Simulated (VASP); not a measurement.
# Mo in VASP: notebook

Mo is run at these levels: PBE; tasks: single point.

Program: VASP 6.6.1. These are calculated values, not measurements. Logs are shortened: lines on timing, memory, paths and dates and some standing lists are left out, and cuts for length are marked.

## (1) The cell of the first run

Symmetry: Im-3m, No. 229, cubic system. The conventional cell has a = 3.147 Å, b = 3.147 Å, c = 3.147 Å, α = 90.00°, β = 90.00°, γ = 90.00°. Within 3.6 Å of Mo (site symmetry m-3m) lie 14 Mo at 2.73 to 3.15 Å.

## (2) Single point, PBE

Input file INCAR:

```
PREC = Accurate
ENCUT = 500
EDIFF = 1E-6
ISMEAR = -1
SIGMA = 0.1
LREAL = F
LASPH = T
NELM = 120
ALGO = Normal
ISIF = 2
LWAVE = F
LCHARG = F
GGA = PE
NBANDS = 13
GGA_COMPAT = F
```

Input file KPOINTS:

```
Automatic mesh
0
Gamma
  12 12 12
```

Input file POSCAR:

```
Mo
1.0
   -1.5734150000      1.5734150000      1.5734150000
    1.5734150000     -1.5734150000      1.5734150000
    1.5734150000      1.5734150000     -1.5734150000
Mo
1
Direct
    0.0000000000      0.0000000000      0.0000000000
```

Potentials or basis: VASP PAW PBE potentials, release 64 (Mo_sv).

Command:

```
cat potpaw_PBE.64/Mo_sv/POTCAR > POTCAR
mpirun -np 1 vasp_std > vasp.out
```

OUTCAR:

```text
PREC = Accurate
   ENCUT = 500
   EDIFF = 1E-6
   ISMEAR = -1
   LREAL = F
   LASPH = T
   NELM = 120
   ISIF = 2
   GGA = PE

 ion  position               nearest neighbor table
   1  0.000  0.000  0.000-

  LATTYP: Found a body centered cubic cell.
 ALAT       =     3.1468300000

  Lattice vectors:

 A1 = (  -1.5734150000,   1.5734150000,   1.5734150000)
 A2 = (   1.5734150000,  -1.5734150000,   1.5734150000)
 A3 = (   1.5734150000,   1.5734150000,  -1.5734150000)

Analysis of symmetry for initial positions (statically):
=====================================================================
 Subroutine PRICEL returns:
 Original cell was already a primitive cell.

 Routine SETGRP: Setting up the symmetry group for a
 body centered cubic supercell.

 Subroutine GETGRP returns: Found 48 space group operations
 (whereof 48 operations were pure point group operations)
 out of a pool of 48 trial point group operations.

The static configuration has the point symmetry O_h .

Analysis of symmetry for dynamics (positions and initial velocities):
=====================================================================
 Subroutine PRICEL returns:
 Original cell was already a primitive cell.

 Routine SETGRP: Setting up the symmetry group for a
 body centered cubic supercell.

 Subroutine GETGRP returns: Found 48 space group operations
 (whereof 48 operations were pure point group operations)
 out of a pool of 48 trial point group operations.

The dynamic configuration has the point symmetry O_h .

 Subroutine INISYM returns: Found 48 space group operations
 (whereof 48 operations are pure point group operations),
 and found     1 'primitive' translations

----------------------------------------------------------------------------------------

                                     Primitive cell

  volume of cell :      15.5808

  direct lattice vectors                    reciprocal lattice vectors
    -1.573415000  1.573415000  1.573415000     0.000000000  0.317780115  0.317780115
     1.573415000 -1.573415000  1.573415000     0.317780115  0.000000000  0.317780115
     1.573415000  1.573415000 -1.573415000     0.317780115  0.317780115  0.000000000

  length of vectors
     2.725234721  2.725234721  2.725234721     0.449408949  0.449408949  0.449408949

  position of ions in fractional coordinates (direct lattice)
     0.000000000  0.000000000  0.000000000

  ion indices of the primitive-cell ions
   primitive index   ion index
                 1           1

----------------------------------------------------------------------------------------

 KPOINTS: Automatic mesh

Automatic generation of k-mesh.
 Grid dimensions read from file:
 generate k-points for:   12   12   12

 Generating k-lattice:

  Cartesian coordinates                     Fractional coordinates (reciprocal lattice)
     0.000000000  0.026481676  0.026481676     0.083333333  0.000000000  0.000000000
     0.026481676  0.000000000  0.026481676     0.000000000  0.083333333  0.000000000
     0.026481676  0.026481676  0.000000000     0.000000000  0.000000000  0.083333333

  Length of vectors
     0.037450746  0.037450746  0.037450746

  Shift w.r.t. Gamma in fractional coordinates (k-lattice)
     0.000000000  0.000000000  0.000000000

 Subroutine IBZKPT returns following result:
 ===========================================

 Found     72 irreducible k-points:

 Following reciprocal coordinates:
            Coordinates               Weight
  0.000000  0.000000  0.000000      1.000000
  0.083333  0.000000  0.000000     12.000000
  0.166667  0.000000  0.000000     12.000000
  0.250000  0.000000  0.000000     12.000000
  0.333333  0.000000  0.000000     12.000000
  0.416667  0.000000  0.000000     12.000000
[... 16 lines left out ...]
  0.333333  0.083333  0.083333     24.000000
  0.416667  0.083333  0.083333     12.000000
 [... further k-points ...]
   k-points           NKPTS =     72   k-points in BZ     NKDIM =     72   number of bands    NBANDS=     13
   number of dos      NEDOS =    301   number of ions     NIONS =      1
   total plane-waves  NPLWV =   8000
   dimension x,y,z NGX =    20 NGY =   20 NGZ =   20
   dimension x,y,z NGXF=    40 NGYF=   40 NGZF=   40
   ions per type =               1
   NGX,Y,Z   is equivalent  to a cutoff of  12.20, 12.20, 12.20 a.u.
   NGXF,Y,Z  is equivalent  to a cutoff of  24.40, 24.40, 24.40 a.u.
 SYSTEM =  unknown system
   PREC   = accura    normal or accurate (medium, high low for compatibility)
   ISTART =      0    job   : 0-new  1-cont  2-samecut
   ICHARG =      2    charge: 1-file 2-atom 10-const
   ISPIN  =      1    spin polarized calculation?
   LNONCOLLINEAR =      F non collinear calculations
   LSORBIT =      F    spin-orbit coupling
   LASPH  =      T    aspherical Exc in radial PAW
   ENCUT  =  500.0 eV  36.75 Ry    6.06 a.u.   4.97  4.97  4.97*2*pi/ulx,y,z
   NELM   =    120;   NELMIN=  2; NELMDL= -5     # of ELM steps
   EDIFF  = 0.1E-05   stopping-criterion for ELM
   LREAL  =      F    real-space projection
   EDIFFG = 0.1E-04   stopping-criterion for IOM
   NSW    =      0    number of steps for IOM
   IBRION =     -1    ionic relax: 0-MD 1-quasi-New 2-CG
   NFREE  =      0    steps in history (QN), initial steepest desc. (CG)
   ISIF   =      2    stress and relaxation
   ISYM   =      2    0-nonsym 1-usesym 2-fastsym
   POTIM  = 0.5000    time-step for ionic-motion
   TEBEG  =    0.0;   TEEND  =   0.0 temperature during run
   PSTRESS=    0.0 pullay stress
   NELECT =      14.0000    total number of electrons
   NUPDOWN=      -1.0000    fix difference up-down
   EMIN   =  10.00;   EMAX   =-10.00  energy-range for DOS
   EFERMI =   0.00;   METHOD = LEGACY
   ISMEAR =    -1;   SIGMA  =   0.10  broadening in eV -4-tet -1-fermi 0-gaus
   EFERMI_NEDOS =   21; number of points for ismear=-14 and -15
   IALGO  =     38    algorithm
   IMIX   =      4    mixing-type and parameters
     AMIX     =   0.40;   BMIX     =  1.00
     AMIX_MAG =   1.60;   BMIX_MAG =  1.00
  volume/ion in A,a.u.               =      15.58       105.14
  Fermi-wavevector in a.u.,A,eV,Ry     =   1.579747  2.985289 33.954710  2.495601
  Thomas-Fermi vector in A             =   2.680079
   LORBIT       =      0    0 simple, 1 ext, 2 COOP (PROOUT), +10 PAW based schemes
   GGA     = PE    functional components
   LHFCALC =     F    Hartree Fock is set to
   AEXX    =    0.0000 exact exchange contribution
   IVDW    =     0    specifies the selected vdW correction
   LEPSILON=     F    determine dielectric tensor
   LRPA    =     F    only Hartree local field effects (RPA)
 non-spin polarized calculation
  energy-cutoff  :      500.00
  volume of cell :       15.58
 maximum number of plane-waves:       420
   NGX =  9   NGY =  9   NGZ =  9

 number of electron      14.0000001 magnetization

 Free energy of the ion-electron system (eV)
  ---------------------------------------------------
  ext. energy  EPLUGINS =         0.00000000
  ---------------------------------------------------
  free energy    TOTEN  =       -10.95294364 eV

  energy without entropy =      -10.93959433  energy(sigma->0) =      -10.94626899

 E-fermi :  12.5959     XC(G=0): -13.4087

 val. band max:       12.5392368998   @ k =  -0.1667   0.2500   0.0833
 cond. band min:      12.6076990392   @ k =   0.5000   0.5000   0.0833
 fundamental gap:      0.0684621393
 Fermi energy:        12.5959157528

 k-point     1 :       0.0000    0.0000    0.0000
  band No.  band energies     occupation
      1     -48.6339      2.00000
      2     -21.8926      2.00000
      3     -21.8926      2.00000
      4     -21.8926      2.00000
      5       5.3995      2.00000
      6      11.2772      2.00000
      7      11.2772      2.00000
      8      11.2772      2.00000
      9      14.3145      0.00000
     10      14.3145      0.00000
     11      27.4832      0.00000
     12      27.4832      0.00000
     13      27.4832      0.00000

 k-point     2 :       0.0833    0.0000    0.0000
  band No.  band energies     occupation
      1     -48.6163      2.00000
      2     -21.9939      2.00000
      3     -21.9238      2.00000
      4     -21.8933      2.00000
      5       5.7048      2.00000
      6      11.1058      2.00000
      7      11.2447      2.00000
      8      11.5659      1.99993
      9      14.0747      0.00000
     10      14.3199      0.00000
     11      27.7040      0.00000
     12      28.0003      0.00000
     13      28.0691      0.00000

 k-point     3 :       0.1667    0.0000    0.0000
  band No.  band energies     occupation
      1     -48.5680      2.00000
      2     -22.2653      2.00000
      3     -22.0084      2.00000
      4     -21.8954      2.00000
      5       6.5094      2.00000
      6      10.6705      2.00000
      7      11.0950      2.00000
      8      12.4048      1.74231
      9      13.7395      0.00002
     10      14.3595      0.00000
     11      28.0159      0.00000
     12      29.1212      0.00000
     13      29.4598      0.00000
[... 305 lines left out ...]
 k-point    23 :       0.3333    0.0833    0.0833
  band No.  band energies     occupation
      1     -48.3765      2.00000
      2     -23.1532      2.00000
      3     -22.3660      2.00000
      4     -21.9963      2.00000
      5       8.0020      2.00000
      6       9.3128      2.00000
      7      12.2866      1.91324
      8      14.4373      0.00000
      9      14.9250      0.00000
     10      18.3264      0.00000
     11      24.7334      0.00000
     12      25.5744      0.00000
     13      29.2579      0.00000

 k-point    24 :       0.4167    0.0833    0.0833
  band No.  band energies     occupation
      1     -48.3602      2.00000
      2     -23.2147      2.00000
      3     -22.4108      2.00000
      4     -21.9993      2.00000
      5       7.8833      2.00000
      6       9.2250      2.00000
      7      12.9787      0.04259
      8      14.5093      0.00000
      9      15.0077      0.00000
     10      19.0423      0.00000
     11      23.7582      0.00000
     12      25.1684      0.00000
     13      28.7288      0.00000

 [... further k-points ...]

------------------------ aborting loop because EDIFF is reached ----------------------------------------

  FORCE on cell =-STRESS in cart. coord.  units (eV):
  Direction    XX          YY          ZZ          XY          YZ          ZX
  --------------------------------------------------------------------------------------
  -------------------------------------------------------------------------------------
  Total        0.3910794      0.3910794      0.3910794      0.0000000      0.0000000     -0.0000000
  in kB       40.2147824     40.2147824     40.2147824      0.0000000      0.0000000     -0.0000000
  external PRESSURE =      40.2147824 kB  Pullay stress =       0.0000000 kB

 VOLUME and BASIS-vectors are now :
 -----------------------------------------------------------------------------
  energy-cutoff  :      500.00
  volume of cell :       15.58
      direct lattice vectors                 reciprocal lattice vectors
    -1.573415000  1.573415000  1.573415000     0.000000000  0.317780115  0.317780115
     1.573415000 -1.573415000  1.573415000     0.317780115  0.000000000  0.317780115
     1.573415000  1.573415000 -1.573415000     0.317780115  0.317780115  0.000000000

 POSITION                                       TOTAL-FORCE (eV/Angst)
 -----------------------------------------------------------------------------------
      0.00000      0.00000      0.00000         0.000000      0.000000      0.000000
 -----------------------------------------------------------------------------------
    total drift:                                0.000000     -0.000000     -0.000000

  FREE ENERGIE OF THE ION-ELECTRON SYSTEM (eV)
  ---------------------------------------------------
  free  energy   TOTEN  =       -10.9529436419 eV

  energy  without entropy=      -10.9395943308  energy(sigma->0) =      -10.94626899
```

It took 14 s on 1 thread of Intel Xeon 8481C, shared host; peak memory 0.13 GiB.

Results:

```yaml
Free_energy: -10.9529 eV
Pressure: 4.0 GPa
Band_gap_on_the_k_mesh: zero (bands 7 and 8 overlap by 5.37 eV)
```

Levels at points of the mesh, in eV from the Fermi level:
```tsv
k point	band 4	band 5	band 6	band 7	band 8	band 9	band 10	band 11
(0.00, 0.00, 0.00)	-34.49	-7.20	-1.32	-1.32	-1.32	1.72	1.72	14.89
(0.50, 0.00, 0.00)	-34.50	-5.29	-3.37	1.69	1.75	2.38	4.82	11.75
(0.50, 0.50, 0.50)	-35.46	-5.41	-5.41	4.05	4.05	4.05	9.14	9.14
```

Caveat: the cell stands under pressure.

## (3) Single point, PBE

This run uses another cell than the first one, of 15.75 Å³/atom.

Input file INCAR:

```
SYSTEM = Mo
PREC = Accurate
ENCUT = 500
EDIFF = 1E-6
ISMEAR = -1
SIGMA = 0.1
LREAL = .False.
LASPH = .True.
NELM = 120
ALGO = Normal
ISIF = 2
LWAVE = .False.
LCHARG = .False.
GGA = PE
NBANDS = 13
GGA_COMPAT = .False.
```

Input file KPOINTS:

```
Automatic mesh
0
Gamma
  12 12 12
  0 0 0
```

Input file POSCAR:

```
Mo
1.0
   -1.5796834914      1.5838772620      1.5817775970
    1.5838772620     -1.5796834914      1.5817775970
    1.5713264392      1.5713264392     -1.5775838264
Mo
1
Direct
    0.0000000000      0.0000000000      0.0000000000
```

Potentials or basis: VASP PAW PBE potentials, release 64 (Mo_sv).

Command:

```
cat potpaw_PBE.64/Mo_sv/POTCAR > POTCAR
mpirun -np 1 vasp_std > vasp.out
```

Wall time 33 s (1 thread of Intel Xeon 8481C, shared host); peak memory 0.19 GiB.

The run converged. Its results:

```
Free energy            : -10.9553 eV
Pressure               : 1.1 GPa
Band gap on the k mesh : zero (bands 7 and 8 overlap by 5.21 eV)
```

Stress tensor (GPa, compression positive):
```
 1.44  0.59 -0.30
 0.59  1.44 -0.30
-0.30 -0.30  0.53
```

Levels at points of the mesh, in eV from the Fermi level:
```csv
k point,band 4,band 5,band 6,band 7,band 8,band 9,band 10,band 11
"(0.00, 0.00, 0.00)",-34.50,-7.16,-1.36,-1.27,-1.27,1.68,1.72,14.80
"(0.50, 0.00, 0.00)",-34.52,-5.23,-3.31,1.62,1.72,2.36,4.73,11.54
"(0.50, 0.50, 0.00)",-34.52,-5.23,-3.35,1.62,1.77,2.39,4.72,11.54
"(0.00, 0.00, 0.50)",-34.53,-5.24,-3.33,1.70,1.72,2.32,4.78,11.66
"(0.50, 0.00, 0.50)",-34.53,-5.23,-3.30,1.66,1.70,2.32,4.75,11.61
"(0.50, 0.50, 0.50)",-35.44,-5.34,-5.33,3.94,3.97,4.05,9.00,9.05
```

The gap in the log of VASP goes by the Fermi energy; the results here count the filled bands.